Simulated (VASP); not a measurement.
# Y5Fe14Ni in VASP: a series of runs, part 2 of 2

VASP 6.6.1. Earlier steps stand in the parts before.

**4. Single point, PBE**

INCAR reads:

```
PREC = Accurate
ENCUT = 520
EDIFF = 1E-6
ISMEAR = -1
SIGMA = 0.05
LREAL = F
LASPH = T
NELM = 120
ALGO = Normal
ISIF = 2
LWAVE = F
LCHARG = T
GGA = PE
LELF = T
LVHAR = T
ISYM = 0
NBANDS = 104
GGA_COMPAT = F
```

KPOINTS reads:

```
Automatic mesh
0
Gamma
  1 1 1
  0.25 0.25 0.25
```

POSCAR reads:

```
Y5Fe14Ni
1.0
    6.9236040000     -0.0985920000      0.1848830000
   -0.0985920000      6.9182000000      0.2398490000
    0.1848830000      0.2398490000      7.1382230000
Fe Y Ni
14 5 1
Direct
    0.7258733823      0.2825455084      0.3809645753
    0.8869757483      0.4545727765      0.5521946340
    0.9420710446      0.8025025012      0.0087215903
    0.6652766959      0.9694119611      0.4145155117
    0.5379534807      0.5624148174      0.3979367015
    0.1684602748      0.5298392017      0.3662190375
    0.9653696519      0.5400088555      0.8376831291
    0.9198335884      0.0878288015      0.2014393157
    0.1487458651      0.0684592561      0.9592340466
    0.2405571166      0.7183868248      0.9729341206
    0.8991094255      0.7172689252      0.3428620425
    0.6365516862      0.7822630040      0.1413222052
    0.7662329579      0.4731563240      0.1099498406
    0.4240427114      0.4859190010      0.1190640198
    0.3566171355      0.3380986783      0.6511902086
    0.6302321266      0.1519462949      0.9583737615
    0.5891623702      0.7066375538      0.7569753120
    0.2988228123      0.9601799268      0.2726872706
    0.9725379115     -0.0075651599      0.6232577449
    0.1012619225      0.3710113000      0.0944937841
```

Potentials or basis: VASP PAW PBE potentials, release 64 (Fe, Y_sv, Ni).

Started as:

```console
cat potpaw_PBE.64/Fe/POTCAR potpaw_PBE.64/Y_sv/POTCAR potpaw_PBE.64/Ni/POTCAR > POTCAR
mpirun -np 1 vasp_std > vasp.out
```

OUTCAR:

```text
PREC = Accurate
   ENCUT = 520
   EDIFF = 1E-6
   ISMEAR = -1
   LREAL = F
   LASPH = T
   NELM = 120
   ISIF = 2
   GGA = PE
   ISYM = 0

 ion  position               nearest neighbor table
   1  0.726  0.283  0.381-   2 2.10   4 2.19  13 2.27   8 2.33   5 2.37  19 3.16  15 3.17  16 3.30

   2  0.887  0.455  0.552-   1 2.10   7 2.25  11 2.27   6 2.33   5 2.81  17 3.11  19 3.28  15 3.47

   3  0.942  0.803  0.009-  10 2.17   7 2.26  12 2.27   9 2.30  11 2.42   8 2.49  13 2.60  19 2.97
                            17 3.19  16 3.30  18 3.39
   4  0.665  0.969  0.415-   1 2.19   8 2.36  12 2.43  11 2.47  19 2.67  18 2.78   5 2.94  17 2.96
                            16 3.44
   5  0.538  0.562  0.398-  14 2.27  12 2.36   1 2.37  15 2.56   6 2.59  13 2.65  11 2.69   2 2.81
                            17 2.85   4 2.94  18 3.35
   6  0.168  0.530  0.366-  11 2.31   2 2.33  20 2.36  14 2.47   5 2.59  15 2.76  10 3.03  18 3.11

   7  0.965  0.540  0.838-   2 2.25   3 2.26  13 2.34  20 2.36  10 2.51  17 2.95  15 3.34  19 3.39
                            16 3.53
   8  0.920  0.088  0.201-   9 2.30   1 2.33  20 2.36   4 2.36   3 2.49  11 2.69  16 2.75  18 2.85
                            12 2.91  13 2.94  19 3.08
   9  0.149  0.068  0.959-   3 2.30   8 2.30  20 2.39  10 2.52  18 2.59  19 2.82  15 3.06  16 3.37
                            16 3.65
  10  0.241  0.718  0.973-   3 2.17  14 2.31   7 2.51   9 2.52  20 2.64  17 2.80  18 2.84   6 3.03
                            12 3.08  19 3.65  15 3.69
  11  0.899  0.717  0.343-   2 2.27   6 2.31  12 2.41   3 2.42   4 2.47  13 2.63   8 2.69   5 2.69
                            19 2.91  18 3.20  17 3.56
  12  0.637  0.782  0.141-   3 2.27   5 2.36  13 2.36  11 2.41   4 2.43  14 2.51  16 2.80  18 2.82
                            17 2.86   8 2.91  10 3.08
  13  0.766  0.473  0.110-   1 2.27   7 2.34  12 2.36  14 2.37  20 2.44   3 2.60  11 2.63   5 2.65
                            16 2.71   8 2.94  17 3.22
  14  0.424  0.486  0.119-   5 2.27  10 2.31  20 2.37  13 2.37   6 2.47  12 2.51  16 3.01  17 3.07
                            15 3.61  18 3.64
  15  0.357  0.338  0.651-   5 2.56   6 2.76   9 3.06  17 3.14   1 3.17  16 3.20   7 3.34   2 3.47
                            19 3.55  20 3.57  14 3.61  10 3.69  18 3.92
  16  0.630  0.152  0.958-  13 2.71   8 2.75  12 2.80  14 3.01  15 3.20   3 3.30   1 3.30  18 3.31
                             9 3.37   4 3.44  17 3.50   7 3.53  19 3.53   9 3.65  17 4.03
[... 151 lines left out ...]
  volume of cell :      341.20
 maximum number of plane-waves:      9195
 NGX is ok and might be reduce to    54

 number of electron     177.0000028 magnetization

 Free energy of the ion-electron system (eV)
  ---------------------------------------------------
  ext. energy  EPLUGINS =         0.00000000
  ---------------------------------------------------
  free energy    TOTEN  =      -143.91036632 eV

  energy without entropy =     -143.63802835  energy(sigma->0) =     -143.77419733

 E-fermi :   4.1246     XC(G=0): -11.1810

 val. band max:        4.0556505893   @ k =   0.2500   0.2500   0.2500
 cond. band min:       4.1399093777   @ k =   0.2500   0.2500   0.2500
 fundamental gap:      0.0842587884
 Fermi energy:         4.1246026380

 k-point     1 :       0.2500    0.2500    0.2500
  band No.  band energies     occupation
      1     -38.2280      2.00000
      2     -38.2149      2.00000
      3     -38.1766      2.00000
      4     -37.9602      2.00000
      5     -37.8657      2.00000
      6     -18.5587      2.00000
[... 92 lines left out ...]
     99       4.6461      0.00006
    100       4.7569      0.00001
 [bands above 100 left out]

------------------------ aborting loop because EDIFF is reached ----------------------------------------

  FORCE on cell =-STRESS in cart. coord.  units (eV):
  Direction    XX          YY          ZZ          XY          YZ          ZX
  --------------------------------------------------------------------------------------
  -------------------------------------------------------------------------------------
  Total      -13.1817758    -18.1762063     -9.9279353      2.3409523      1.0230839      0.2642861
  in kB      -61.8978448    -85.3502603    -46.6187414     10.9924417      4.8041093      1.2410117
  external PRESSURE =     -64.6222822 kB  Pullay stress =       0.0000000 kB

 VOLUME and BASIS-vectors are now :
 -----------------------------------------------------------------------------
  energy-cutoff  :      520.00
  volume of cell :      341.20
      direct lattice vectors                 reciprocal lattice vectors
     6.923604000 -0.098592000  0.184883000     0.144566624  0.002192602 -0.003818010
    -0.098592000  6.918200000  0.239849000     0.002192602  0.144748104 -0.004920421
     0.184883000  0.239849000  7.138223000    -0.003818010 -0.004920421  0.140355106

 POSITION                                       TOTAL-FORCE (eV/Angst)
 -----------------------------------------------------------------------------------
      5.06824      1.97452      2.92138        -0.178163     -0.502133      0.357883
      6.19834      3.18982      4.21470         0.448522      0.441841      0.381879
      6.44502      5.46108      0.42891        -0.357391      0.554103      0.040310
      4.58717      6.74042      3.31442        -0.088099     -0.130268     -0.223047
      3.74270      3.93331      3.07491         0.459234      0.649571     -0.528825
      1.18182      3.73676      2.77238         0.231000      0.340906     -0.108058
[... 12 lines left out ...]
      6.75085      6.91947      4.86679         0.260215      0.053652      0.048082
      0.68199      2.57941      0.78223         0.157069     -0.055501     -0.313178
 -----------------------------------------------------------------------------------
    total drift:                               -0.000120     -0.000890      0.003022

  FREE ENERGIE OF THE ION-ELECTRON SYSTEM (eV)
  ---------------------------------------------------
  free  energy   TOTEN  =      -143.9103663189 eV

  energy  without entropy=     -143.6380283476  energy(sigma->0) =     -143.77419733
```

Run time: 4.3 min. Hardware: 1 thread of Intel Xeon 8481C, shared host; peak memory 0.39 GiB.

Results:

| Property | Result |
| --- | --- |
| Free energy | -143.9104 eV |
| Pressure | -6.5 GPa |
| Largest force | 1.344 eV/Å |
| Band gap on the k mesh | zero (an odd number of electrons rules out a gap without spin polarisation) |

Forces in eV/Å, atoms in the order of the input:
```
Fe  -0.178 -0.502  0.358
Fe   0.449  0.442  0.382
Fe  -0.357  0.554  0.040
Fe  -0.088 -0.130 -0.223
Fe   0.459  0.650 -0.529
Fe   0.231  0.341 -0.108
Fe   0.029 -0.386  0.089
Fe  -0.472 -0.290 -0.181
Fe  -0.357 -0.526 -0.088
Fe   0.603 -0.725  0.092
Fe  -0.487 -0.072 -0.479
Fe   0.231 -0.075  0.133
Fe  -0.179  0.666  0.436
Fe  -0.108  0.812 -0.054
Y   -1.147 -0.700  0.027
Y    0.832  0.013 -0.121
Y    0.168  0.347  0.020
Y   -0.044 -0.416  0.470
Y    0.260  0.054  0.048
Ni   0.157 -0.056 -0.313
```

Stress tensor (GPa, compression positive):
```
-6.19  1.10  0.12
 1.10 -8.54  0.48
 0.12  0.48 -4.66
```

Caveat: the k points lie up to 0.91 Å⁻¹ apart, too coarse for converged energies and pressures of a metal; the atoms stand as in a frame of molecular dynamics; the run has no spin polarisation. Spin polarisation is off, so any magnetic state and its effect on volume and gap are missing.

**5. The runs side by side**

```csv
cell,smearing,gap on the mesh (eV),pressure (GPa),largest force (eV/Å)
"as given, atomic positions A",fermi-dirac 0.0905 eV,none,-7.2,1.64
"as given, atomic positions B",fermi-dirac 0.0905 eV,none,-5.5,2.46
"as given, atomic positions C",fermi-dirac 0.05 eV,none,-6.5,1.34
```

Alike in all rows: task single point; level PBE; potentials or basis VASP PAW PBE potentials, release 64 (Fe, Y_sv, Ni); no spin polarisation; k mesh 1 × 1 × 1, shifted; cutoff (eV) 520.

Caveats: all runs use coarse meshes; the atoms stand as in a frame of molecular dynamics; the run has no spin polarisation.

Absolute energies hang on the potentials; compare differences alone.

The gap in the log of VASP goes by the Fermi energy; the results here count the filled bands.